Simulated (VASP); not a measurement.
CdS:

```
CELL_PARAMETERS angstrom
4.26117 0.00000 0.00000
-2.13058 3.69028 0.00000
0.00000 0.00000 5.80417
ATOMIC_POSITIONS crystal
Cd 0.00000 0.00000 0.44269
S 0.66667 0.33333 0.43431
```

```yaml
Program: VASP 6.6.1
Task: relaxation of cell and atoms
Functional: PBEsol
Dispersion: D3(BJ)
Potentials_or_basis: VASP PAW PBE potentials, release 64 (Cd, S)
Cutoff: 550 eV
k_mesh: 7 × 7 × 5
Occupations: fermi-dirac, width 0.05 eV
Spin: no spin polarisation
```

At the start: pressure -1.8 GPa; volume 45.64 Å³/atom.

Q: How do energy, volume and symmetry change on relaxing?

A: Over 55 steps the energy falls by 223.7 meV/atom and the volume is 19.77 Å³/atom (-56.7 %); space group P-6m2 (No. 187, to 0.1 Å) before and after.

The path:
```csv
step,energy change (eV),largest force (eV/Å),pressure (GPa),volume (Å³)
1,0.0000,0.0137,-1.81,91.27
3,-0.0284,0.0011,-0.16,87.43
5,-0.0390,0.0019,-0.19,84.76
7,-0.1005,0.0067,-0.28,72.73
9,-0.1493,0.0115,-0.25,63.99
11,-0.1604,0.0148,-0.04,59.46
13,-0.1581,0.0243,0.81,59.09
15,-0.1607,0.0195,-0.03,59.67
17,-0.1609,0.0287,-0.08,59.18
19,-0.1612,0.0392,0.15,58.62
21,-0.1619,0.0509,0.16,58.37
23,-0.1674,0.0918,0.17,57.26
25,-0.1821,0.0031,-1.47,52.87
27,-0.1843,0.0471,-0.94,53.72
29,-0.1845,0.0447,-0.95,53.66
31,-0.1850,0.0321,-1.09,53.38
33,-0.1856,0.0141,-1.24,52.96
35,-0.1897,0.0156,-1.13,52.51
37,-0.2036,0.0281,-0.76,50.70
39,-0.2928,0.2848,-0.61,43.90
41,-0.3311,0.3928,0.35,42.07
43,-0.3966,0.1901,4.82,37.97
45,-0.4044,0.0696,4.85,37.84
47,-0.4185,0.1042,3.52,38.33
49,-0.4293,0.0357,-3.09,41.07
51,-0.4461,0.0016,-0.44,39.81
53,-0.4472,0.0016,-0.17,39.63
55,-0.4473,0.0047,-0.02,39.54
```

Final structure:
```
Cd S
1.0
     3.67646    0.00000    0.00000
    -1.83823    3.18391    0.00000
     0.00000    0.00000    3.37781
Cd S
1 1
Cartesian
  0.0000 0.0000 2.3268
  1.8382 1.0613 0.6356
```

Caveat: the volume moved by over 15 % at a fixed basis, so the end points are rough; the relaxation moved the vacuum too, so the length across it says nothing of the material; the PAW data sets were made with another functional, which shifts forces and pressure a little.

Timing: the PBEsol+D3(BJ) cell relaxation behind this (2 atoms in its input) took 9.4 min on 4 MPI ranks of Intel Xeon 6975P-C (Granite Rapids). Launch command: `mpirun -np 4 vasp_std > vasp.out`. The host was shared with other jobs, which can slow a run.
